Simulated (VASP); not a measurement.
## CdS: relaxation of cell and atoms with r2SCAN

Crystal: CdS.

```
Cd S
1.0
     0.00000    2.91650    2.91650
     2.91650    0.00000    2.91650
     2.91650    2.91650    0.00000
Cd S
1 1
Direct
  0.00000 0.00000 0.00000
  0.75000 0.75000 0.75000
```

```
Program                : VASP 6.6.1
Task                   : relaxation of cell and atoms
Functional             : r2SCAN
Potentials or basis    : VASP PAW PBE potentials, release 64 (Cd, S)
Cutoff                 : 600 eV
k mesh                 : 14 × 14 × 14
Occupations            : fermi-dirac, width 0.08 eV
Spin                   : no spin polarisation
Dipole correction      : no
Further INCAR settings : ALGO = Normal; EDIFF = 1e-06; IBRION = 2; EDIFFG = -0.002; NSW = 100; ISIF = 3
```

```json
{
 "Relaxed volume": "25.49 Å³/atom",
 "Relaxed cell": "a = 4.162 Å, b = 4.162 Å, c = 4.162 Å, α = 60.00°, β = 60.00°, γ = 60.00°",
 "Space group after relaxing (to 0.1 Å)": "F-43m (No. 216)",
 "Energy gained by relaxing": "3.7 meV/atom",
 "Ionic steps": "3",
 "Pressure after relaxing": "0.0 GPa",
 "Band gap on the k mesh": "1.53 eV"
}
```

The path:
| step | energy change (eV) | largest force (eV/Å) | pressure (GPa) | volume (Å³) |
| --- | --- | --- | --- | --- |
| 1 | 0.0000 | 0.0000 | 1.76 | 49.62 |
| 2 | -0.0060 | 0.0000 | -0.70 | 51.60 |
| 3 | -0.0073 | 0.0000 | 0.00 | 50.99 |

Final structure:
```
Cd S
1.0
     0.00000    2.94313    2.94313
     2.94313    0.00000    2.94313
     2.94313    2.94313    0.00000
Cd S
1 1
Direct
  0.00000 0.00000 0.00000
  0.75000 0.75000 0.75000
```

Levels at points of the mesh, in eV from the valence-band top:
| k point | band 5 | band 6 | band 7 | band 8 | band 9 | band 10 | band 11 | band 12 | band 13 |
| --- | --- | --- | --- | --- | --- | --- | --- | --- | --- |
| (0.00, 0.00, 0.00) | -7.40 | -7.40 | 0.00 | 0.00 | 0.00 | 1.53 | 7.08 | 7.08 | 7.08 |
| (0.50, 0.00, 0.00) | -7.36 | -7.04 | -4.30 | -0.73 | -0.73 | 3.43 | 7.48 | 7.48 | 7.81 |
| (0.50, 0.50, 0.00) | -7.32 | -6.97 | -3.86 | -1.83 | -1.83 | 3.88 | 4.72 | 9.67 | 11.38 |

Wall time 5.4 min on 1 thread of Intel(R) Xeon(R) 6975P-C (Granite Rapids), on a shared host, peak memory 0.29 GiB.

Caveat: the PAW data sets were made with another functional, which shifts forces and pressure a little. Zero-point motion and thermal expansion aren't in these numbers.
